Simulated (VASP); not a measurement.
Set up this calculation in VASP 6.6.1, as the native input.

| Property | Result |
| --- | --- |
| Task | single point |
| Functional | r2SCAN |
| Potentials or basis | VASP PAW PBE potentials, release 64 (Ir) |
| Cutoff | 550 eV |
| k mesh | 14 × 14 × 8 |
| Occupations | fermi-dirac, width 0.08 eV |
| Spin | collinear spin |
| Starting moments | [0.75, 0.75] μB |
| Fixed moment | 1.5 μB |
| Dipole correction | no |
| Further INCAR settings | ALGO = Normal; EDIFF = 1e-06; NBANDS = 20 |

The system is Ir.

```
Ir
1.0
     2.75138    0.00000    0.00000
    -1.37569    2.38276    0.00000
     0.00000    0.00000    4.46229
Ir
2
Direct
  0.66667 0.33333 0.75000
  0.33333 0.66667 0.25000
```

This isn't the form of Ir at room conditions, which is fcc.

These files were run (other wordings do the same):

POSCAR

```
Ir
1.0
    2.7513778946      0.0000000000      0.0000000000
   -1.3756889473      2.3827631521      0.0000000000
    0.0000000000      0.0000000000      4.4622900000
Ir
2
Direct
    0.6666666667      0.3333333333      0.7500000000
    0.3333333333      0.6666666667      0.2500000000
```

INCAR.step1

```
SYSTEM = Ir
PREC = Accurate
ENCUT = 550
ISMEAR = -1
SIGMA = 0.08
LREAL = .False.
LASPH = .True.
NELM = 200
ISPIN = 2
MAGMOM = 0.75 0.75
NUPDOWN = 1.5
LMAXMIX = 4
NBANDS = 20
GGA = PE
ALGO = Normal
EDIFF = 1E-5
LWAVE = .True.
LCHARG = .False.
GGA_COMPAT = .False.
```

INCAR.step2

```
SYSTEM = Ir
PREC = Accurate
ENCUT = 550
EDIFF = 1E-6
ISMEAR = -1
SIGMA = 0.08
LREAL = .False.
LASPH = .True.
NELM = 200
ALGO = Normal
ISIF = 2
LWAVE = .False.
LCHARG = .False.
ISPIN = 2
MAGMOM = 0.75 0.75
LORBIT = 11
NUPDOWN = 1.5
LMAXMIX = 4
METAGGA = R2SCAN
LMIXTAU = .True.
NBANDS = 20
ISTART = 1
GGA_COMPAT = .False.
```

KPOINTS

```
regular mesh
0
Gamma
  14 14 8
  0 0 0
```

Potentials or basis: VASP PAW PBE potentials, release 64 (Ir).

Run with:

```bash
$ cat potpaw_PBE.64/Ir/POTCAR > POTCAR
$ cp INCAR.step1 INCAR
$ mpirun -np 1 vasp_std > vasp.out
$ cp INCAR.step2 INCAR
$ mpirun -np 1 vasp_std > vasp.out
```

Results of the run:

| Item | Value |
| --- | --- |
| Pressure | -1.9 GPa |
| Net moment | 1.50 μB per cell |
| Site moments | Ir +0.76 μB |
| Valence electrons inside the program's atomic spheres | Ir 8.29 |

Caveat: the PAW data sets were made with another functional, which shifts forces and pressure a little; the total moment is fixed, so each spin has its own Fermi level and the state may be an excited one.

Wall time 9.4 min on 1 thread of Oxide Virtual Turin-like Processor (shared host), peak memory 0.22 GiB.
